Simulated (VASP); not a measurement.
# Sc (P6_3/mmc) in VASP: single point with PBE+D3(BJ)

Aim: the single point of Sc with PBE+D3(BJ).

Program: VASP 6.6.1. These are calculated values, not measurements. Logs are shortened: lines on timing, memory, paths and dates and some standing lists are left out, and cuts for length are marked.

### 1 The cell of the first run

Symmetry: P6_3/mmc, No. 194, hexagonal system. The conventional cell has a = 3.268 Å, b = 3.268 Å, c = 5.072 Å, α = 90.00°, β = 90.00°, γ = 120.00°. Sc (site symmetry -6m2) has 12 Sc at 3.16 to 3.27 Å within 4.2 Å.

### 2 Single point, PBE+D3(BJ)

Contents of INCAR:

```
SYSTEM = Sc
PREC = Accurate
ENCUT = 500
EDIFF = 1E-6
ISMEAR = 0
SIGMA = 0.1
LREAL = .FALSE.
LASPH = .TRUE.
NELM = 120
ALGO = Normal
ISIF = 2
LWAVE = .FALSE.
LCHARG = .FALSE.
GGA = PE
IVDW = 12
NBANDS = 18
GGA_COMPAT = .FALSE.
```

Contents of KPOINTS:

```
regular mesh
0
G
  15 15 8
  0 0 0
```

Contents of POSCAR:

```
Sc
1.0
    3.2681776474      0.0000000000      0.0000000000
   -1.6340888237      2.8303248668      0.0000000000
    0.0000000000      0.0000000000      5.0716706212
Sc
2
Direct
    0.3333333333      0.6666666667      0.2500000000
    0.6666666667      0.3333333333      0.7500000000
```

Potentials or basis: VASP PAW PBE potentials, release 64 (Sc_sv).

On the command line:

```sh
cat potpaw_PBE.64/Sc_sv/POTCAR > POTCAR
mpirun -np 1 vasp_std > vasp.out
```

OUTCAR:

```text
SYSTEM = Sc
   PREC = Accurate
   ENCUT = 500
   EDIFF = 1E-6
   ISMEAR = 0
   LREAL = .FALSE.
   LASPH = .TRUE.
   NELM = 120
   ISIF = 2
   GGA = PE
   IVDW = 12
 IVDW          = 12

 ion  position               nearest neighbor table
   1  0.333  0.667  0.250-   2 3.16   2 3.16   2 3.16   2 3.16   2 3.16   2 3.16
   2  0.667  0.333  0.750-   1 3.16   1 3.16   1 3.16   1 3.16   1 3.16   1 3.16

  LATTYP: Found a hexagonal cell.
 ALAT       =     3.2681776474
 C/A-ratio  =     1.5518344375

  Lattice vectors:

 A1 = (   3.2681776474,   0.0000000000,   0.0000000000)
 A2 = (  -1.6340888237,   2.8303248668,   0.0000000000)
 A3 = (   0.0000000000,   0.0000000000,   5.0716706212)

Analysis of symmetry for initial positions (statically):
=====================================================================
 Subroutine PRICEL returns:
 Original cell was already a primitive cell.

 Routine SETGRP: Setting up the symmetry group for a
 hexagonal supercell.

 Subroutine GETGRP returns: Found 24 space group operations
 (whereof 12 operations were pure point group operations)
 out of a pool of 24 trial point group operations.

The static configuration has the point symmetry D_3d.
 The point group associated with its full space group is D_6h.

Analysis of symmetry for dynamics (positions and initial velocities):
=====================================================================
 Subroutine PRICEL returns:
 Original cell was already a primitive cell.

 Routine SETGRP: Setting up the symmetry group for a
 hexagonal supercell.

 Subroutine GETGRP returns: Found 24 space group operations
 (whereof 12 operations were pure point group operations)
 out of a pool of 24 trial point group operations.

The dynamic configuration has the point symmetry D_3d.
 The point group associated with its full space group is D_6h.

 Subroutine INISYM returns: Found 24 space group operations
 (whereof 12 operations are pure point group operations),
 and found     1 'primitive' translations

----------------------------------------------------------------------------------------

                                     Primitive cell

  volume of cell :      46.9130

  direct lattice vectors                    reciprocal lattice vectors
     3.268177647  0.000000000  0.000000000     0.305980919  0.176658166  0.000000000
    -1.634088824  2.830324867  0.000000000     0.000000000  0.353316332  0.000000000
     0.000000000  0.000000000  5.071670621     0.000000000  0.000000000  0.197173688

  length of vectors
     3.268177647  3.268177647  5.071670621     0.353316332  0.353316332  0.197173688

  position of ions in fractional coordinates (direct lattice)
     0.333333333  0.666666667  0.250000000
     0.666666667  0.333333333  0.750000000

  ion indices of the primitive-cell ions
   primitive index   ion index
                 1           1
                 2           2

----------------------------------------------------------------------------------------

 KPOINTS: regular mesh

Automatic generation of k-mesh.
 Grid dimensions read from file:
 generate k-points for:   15   15    8

 Generating k-lattice:

  Cartesian coordinates                     Fractional coordinates (reciprocal lattice)
     0.020398728  0.011777211  0.000000000     0.066666667  0.000000000  0.000000000
     0.000000000  0.023554422  0.000000000     0.000000000  0.066666667  0.000000000
     0.000000000  0.000000000  0.024646711     0.000000000  0.000000000  0.125000000

  Length of vectors
     0.023554422  0.023554422  0.024646711

  Shift w.r.t. Gamma in fractional coordinates (k-lattice)
     0.000000000  0.000000000  0.000000000

 Subroutine IBZKPT returns following result:
 ===========================================

 Found    135 irreducible k-points:

 Following reciprocal coordinates:
            Coordinates               Weight
  0.000000  0.000000  0.000000      1.000000
  0.066667  0.000000  0.000000      6.000000
  0.133333  0.000000  0.000000      6.000000
  0.200000  0.000000  0.000000      6.000000
  0.266667  0.000000  0.000000      6.000000
  0.333333  0.000000  0.000000      6.000000
[... 16 lines left out ...]
  0.333333  0.200000  0.000000     12.000000
  0.400000  0.200000  0.000000      6.000000
 [... further k-points ...]
   k-points           NKPTS =    135   k-points in BZ     NKDIM =    135   number of bands    NBANDS=     18
   number of dos      NEDOS =    301   number of ions     NIONS =      2
   total plane-waves  NPLWV =  23040
   dimension x,y,z NGX =    24 NGY =   24 NGZ =   40
   dimension x,y,z NGXF=    48 NGYF=   48 NGZF=   80
   ions per type =               2
   NGX,Y,Z   is equivalent  to a cutoff of  12.21, 12.21, 13.11 a.u.
   NGXF,Y,Z  is equivalent  to a cutoff of  24.42, 24.42, 26.22 a.u.
 SYSTEM =  Sc
   PREC   = accura    normal or accurate (medium, high low for compatibility)
   ISTART =      0    job   : 0-new  1-cont  2-samecut
   ICHARG =      2    charge: 1-file 2-atom 10-const
   ISPIN  =      1    spin polarized calculation?
   LNONCOLLINEAR =      F non collinear calculations
   LSORBIT =      F    spin-orbit coupling
   LASPH  =      T    aspherical Exc in radial PAW
   ENCUT  =  500.0 eV  36.75 Ry    6.06 a.u.   5.96  5.96  9.25*2*pi/ulx,y,z
   NELM   =    120;   NELMIN=  2; NELMDL= -5     # of ELM steps
   EDIFF  = 0.1E-05   stopping-criterion for ELM
   LREAL  =      F    real-space projection
   EDIFFG = 0.1E-04   stopping-criterion for IOM
   NSW    =      0    number of steps for IOM
   IBRION =     -1    ionic relax: 0-MD 1-quasi-New 2-CG
   NFREE  =      0    steps in history (QN), initial steepest desc. (CG)
   ISIF   =      2    stress and relaxation
   ISYM   =      2    0-nonsym 1-usesym 2-fastsym
   POTIM  = 0.5000    time-step for ionic-motion
   TEBEG  =    0.0;   TEEND  =   0.0 temperature during run
   PSTRESS=    0.0 pullay stress
   NELECT =      22.0000    total number of electrons
   NUPDOWN=      -1.0000    fix difference up-down
   EMIN   =  10.00;   EMAX   =-10.00  energy-range for DOS
   EFERMI =   0.00;   METHOD = LEGACY
   ISMEAR =     0;   SIGMA  =   0.10  broadening in eV -4-tet -1-fermi 0-gaus
   EFERMI_NEDOS =   21; number of points for ismear=-14 and -15
   IALGO  =     38    algorithm
   IMIX   =      4    mixing-type and parameters
     AMIX     =   0.40;   BMIX     =  1.00
     AMIX_MAG =   1.60;   BMIX_MAG =  1.00
  volume/ion in A,a.u.               =      23.46       158.29
  Fermi-wavevector in a.u.,A,eV,Ry     =   1.271895  2.403534 22.010388  1.617718
  Thomas-Fermi vector in A             =   2.404803
   LORBIT       =      0    0 simple, 1 ext, 2 COOP (PROOUT), +10 PAW based schemes
   GGA     = PE    functional components
   LHFCALC =     F    Hartree Fock is set to
   AEXX    =    0.0000 exact exchange contribution
   IVDW    =    12    specifies the selected vdW correction
   LEPSILON=     F    determine dielectric tensor
   LRPA    =     F    only Hartree local field effects (RPA)
 non-spin polarized calculation
 Gauss-broadening in eV      SIGMA  =   0.10
  energy-cutoff  :      500.00
  volume of cell :       46.91
 maximum number of plane-waves:      1212
 NGX is ok and might be reduce to    24

 number of electron      22.0000008 magnetization

 Free energy of the ion-electron system (eV)
  ---------------------------------------------------
  ext. energy  EPLUGINS =         0.00000000
  ---------------------------------------------------
  free energy    TOTEN  =       -12.48604812 eV

  energy without entropy =      -12.46707826  energy(sigma->0) =      -12.47656319

 E-fermi :   3.9738     XC(G=0): -10.0772

 val. band max:        3.9691813981   @ k =   0.4000   0.2000   0.3750
 cond. band min:       3.9851078978   @ k =   0.4000   0.2000   0.3750
 fundamental gap:      0.0159264997
 Fermi energy:         3.9737988199

 k-point     1 :       0.0000    0.0000    0.0000
  band No.  band energies     occupation
      1     -45.3155      2.00000
      2     -45.2266      2.00000
      3     -24.1925      2.00000
      4     -23.7869      2.00000
      5     -23.7869      2.00000
      6     -23.7077      2.00000
[... 10 lines left out ...]
     17       6.3821      0.00000
     18       6.3821      0.00000

 k-point     2 :       0.0667    0.0000    0.0000
  band No.  band energies     occupation
      1     -45.3130      2.00000
      2     -45.2258      2.00000
      3     -24.1856      2.00000
      4     -23.7999      2.00000
      5     -23.7915      2.00000
      6     -23.7215      2.00000
[... 10 lines left out ...]
     17       6.2978      0.00000
     18       6.3172      0.00000

 k-point     3 :       0.1333    0.0000    0.0000
  band No.  band energies     occupation
      1     -45.3056      2.00000
      2     -45.2236      2.00000
      3     -24.1656      2.00000
      4     -23.8368      2.00000
      5     -23.8041      2.00000
      6     -23.7598      2.00000
[... 10 lines left out ...]
     17       6.3010      0.00000
     18       6.3704      0.00000

 k-point     4 :       0.2000    0.0000    0.0000
  band No.  band energies     occupation
      1     -45.2945      2.00000
      2     -45.2206      2.00000
      3     -24.1342      2.00000
      4     -23.8917      2.00000
      5     -23.8222      2.00000
      6     -23.8150      2.00000
[... 375 lines left out ...]
      4     -23.9971      2.00000
      5     -23.9831      2.00000
      6     -23.8859      2.00000
[... 10 lines left out ...]
     17       7.7970      0.00000
     18       8.1027      0.00000

 k-point    23 :       0.3333    0.2000    0.0000
  band No.  band energies     occupation
      1     -45.2420      2.00000
      2     -45.2182      2.00000
      3     -24.0539      2.00000
      4     -23.9810      2.00000
      5     -23.9590      2.00000
      6     -23.9179      2.00000
[... 10 lines left out ...]
     17       7.9772      0.00000
     18       8.1016      0.00000

 k-point    24 :       0.4000    0.2000    0.0000
  band No.  band energies     occupation
      1     -45.2377      2.00000
      2     -45.2198      2.00000
      3     -24.0641      2.00000
      4     -23.9750      2.00000
      5     -23.9405      2.00000
      6     -23.9349      2.00000
[... 10 lines left out ...]
     17       7.9645      0.00000
     18       8.1009      0.00000

 [... further k-points ...]

------------------------ aborting loop because EDIFF is reached ----------------------------------------

 Edisp (eV)   -0.81662

 E8    (eV) :    -0.3961

  FORCE on cell =-STRESS in cart. coord.  units (eV):
  Direction    XX          YY          ZZ          XY          YZ          ZX
  --------------------------------------------------------------------------------------
  -------------------------------------------------------------------------------------
  Total       0.00709     0.00709     0.00696     0.00000    -0.00000     0.00000
  in kB       0.24226     0.24226     0.23771     0.00000    -0.00000     0.00000
  external pressure =        0.24 kB  Pullay stress =        0.00 kB

 VOLUME and BASIS-vectors are now :
 -----------------------------------------------------------------------------
  energy-cutoff  :      500.00
  volume of cell :       46.91
      direct lattice vectors                 reciprocal lattice vectors
     3.268177647  0.000000000  0.000000000     0.305980919  0.176658166  0.000000000
    -1.634088824  2.830324867  0.000000000     0.000000000  0.353316332  0.000000000
     0.000000000  0.000000000  5.071670621     0.000000000  0.000000000  0.197173688

 POSITION                                       TOTAL-FORCE (eV/Angst)
 -----------------------------------------------------------------------------------
     -0.00000      1.88688      1.26792        -0.000000     -0.000000      0.000000
      1.63409      0.94344      3.80375         0.000000      0.000000      0.000000
 -----------------------------------------------------------------------------------
    total drift:                               -0.000000      0.000000     -0.000000

  FREE ENERGIE OF THE ION-ELECTRON SYSTEM (eV)
  ---------------------------------------------------
  free  energy   TOTEN  =       -13.3026680014 eV

  energy  without entropy=      -13.2836981385  energy(sigma->0) =      -13.29318307
```

It took 90 s on 1 thread of Intel Xeon 8481C, shared host; peak memory 0.23 GiB.

Results:

| Quantity | Value |
| --- | --- |
| Free energy | -13.3027 eV |
| Pressure | 0.0 GPa |
| Band gap on the k mesh | zero (bands 11 and 12 overlap by 1.59 eV) |
| Dispersion energy per atom | -0.408 eV |

Levels at points of the mesh, in eV from the Fermi level:
```csv
k point,band 9,band 10,band 11,band 12,band 13,band 14
"(0.00, 0.00, 0.00)",-5.22,-1.70,0.76,1.65,1.65,1.95
"(0.00, 0.00, 0.50)",-3.61,-3.61,1.02,1.02,1.55,1.55
```
